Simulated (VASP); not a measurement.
Wanted: the native input for a VASP 6.6.1 run.

* Task: single point
* Functional: PBE
* Potentials or basis: VASP PAW PBE potentials, release 64 (Hf_pv, B)
* Cutoff: 420 eV
* k mesh: 12 × 12 × 1
* Occupations: gaussian, width 0.1 eV
* Spin: no spin polarisation
* Dipole correction: yes
* Further INCAR settings: ALGO = Normal; EDIFF = 1e-06; NBANDS = 36; NELMDL = -8

The structure of HfB lies in POSCAR:

```
HfB
1.0
    3.4180103421      0.0000000000      0.0000000000
   -1.7090051710      2.9600837866      0.0000000000
    0.0000000000      0.0000000000     24.7677781526
Hf B
4 4
Direct
    0.3333333333      0.6666666667      0.3094706785
    0.0000000000      0.0000000000      0.4154787155
    0.6666666667      0.3333333333      0.5287901334
    0.3333333333      0.6666666667      0.6400432230
    0.6666666667      0.3333333333      0.3555400069
    0.3333333333      0.6666666667      0.4719769437
    0.0000000000      0.0000000000      0.5867756381
    0.6666666667      0.3333333333      0.6919246609
```

These files were run (other wordings do the same):

INCAR

```
PREC = Accurate ; ENCUT = 420
EDIFF = 1E-6 ; ISMEAR = 0
SIGMA = 0.1 ; LREAL = False
LASPH = True ; NELM = 120
ALGO = Normal ; ISIF = 2
LWAVE = False ; LCHARG = False
LDIPOL = True ; IDIPOL = 3
DIPOL = 0.5 0.5 0.500 ; GGA = PE
NBANDS = 36 ; GGA_COMPAT = False
NELMDL = -8
```

KPOINTS

```
regular mesh
0
Gamma
  12 12 1
```

Potentials or basis: VASP PAW PBE potentials, release 64 (Hf_pv, B).

Command:

```console
$ cat potpaw_PBE.64/Hf_pv/POTCAR potpaw_PBE.64/B/POTCAR > POTCAR
$ mpirun -np 1 vasp_std > vasp.out
```

It gave:

```
Largest force          : 0.045 eV/Å
Band gap on the k mesh : zero (bands 26 and 27 overlap by 0.29 eV)
```

Caveat: spin-orbit coupling is left out, which moves the levels of the heavy elements.

Wall time 6.1 min on 1 thread of Intel Xeon 8481C, on a shared host, peak memory 0.35 GiB.
